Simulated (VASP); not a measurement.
Wanted: the native input for a VASP 6.6.1 run.

- Task: single point
- Functional: PBE
- Potentials or basis: VASP PAW PBE potentials, release 64 (Ti_sv)
- Cutoff: 520 eV
- k mesh: 1 × 1 × 1, shifted
- Occupations: fermi-dirac, width 0.181 eV
- Spin: no spin polarisation
- Dipole correction: no
- Further INCAR settings: LREAL = Auto; ALGO = Normal; EDIFF = 1e-06; NBANDS = 149; ISYM = 0

The structure of Ti lies in POSCAR:

```
Ti
1.0
    7.4036360000      0.0242520000     -0.1156530000
    0.0242520000      7.2584860000     -0.3764210000
   -0.1156530000     -0.3764210000      7.4221130000
Ti
22
Direct
    0.6151510791     -0.0040919218      0.1809848196
    0.6836526771      0.8486077290      0.5831323577
    0.3504853144      0.4837122980      0.8399927548
    0.6731960898      0.3140019551      0.8741838176
    0.9697199150      0.8318841332      0.3322449651
    0.0807634418      0.8804835884      0.6651155873
    0.2146212095      0.5350581042      0.1808473804
    0.9741018683      0.4986310084      0.4881452204
    0.0440200896      0.8594100853      0.9926429386
    0.4299908250      0.7656548925      0.8838440359
    0.3306798717      0.6394584138      0.5272197681
    0.8126899447      0.6130186340      0.8028019942
    0.4180558862      0.1625041870      0.6631618794
    0.8323503663      0.2115177414      0.5410742920
    0.1813178531      0.1839153196      0.4156199915
    0.0408721157      0.2806507384      0.8081209238
    0.5810122974      0.6094719003      0.1752611200
    0.3115976339      0.1756297226      0.0301490852
    0.7856263990     -0.0091203842      0.8697889598
    0.5754233046      0.3727355129      0.4159881298
    0.9072147578      0.2321447779      0.1967939962
    0.3181448634      0.8826686723      0.2310812881
```

These files were run (other wordings do the same):

INCAR

```
SYSTEM = Ti
ALGO = Normal ; EDIFF = 1E-6
ENCUT = 520 ; GGA = PE
ISIF = 2 ; ISMEAR = -1
ISYM = 0 ; LASPH = .TRUE.
LCHARG = .FALSE. ; LREAL = Auto
LWAVE = .FALSE. ; NBANDS = 149
NELM = 100 ; PREC = Accurate
SIGMA = 0.181
```

KPOINTS

```
Automatic mesh
0
Gamma
  1 1 1
  0.25 0.25 0.25
```

Potentials or basis: VASP PAW PBE potentials, release 64 (Ti_sv).

The run is started by

```bash
$ cat potpaw_PBE.64/Ti_sv/POTCAR > POTCAR
$ mpirun -np 1 vasp_std > vasp.out
```

Results of the run:

```
Pressure      : 2.3 GPa
Largest force : 3.360 eV/Å
```

Caveat: the k points lie up to 0.87 Å⁻¹ apart, too coarse for converged energies, forces and pressures; the atoms stand as in a frame of molecular dynamics.

It took 2.5 min on 1 thread of Intel(R) Xeon(R) 6975P-C (Granite Rapids), with other jobs on the host, peak memory 0.42 GiB.
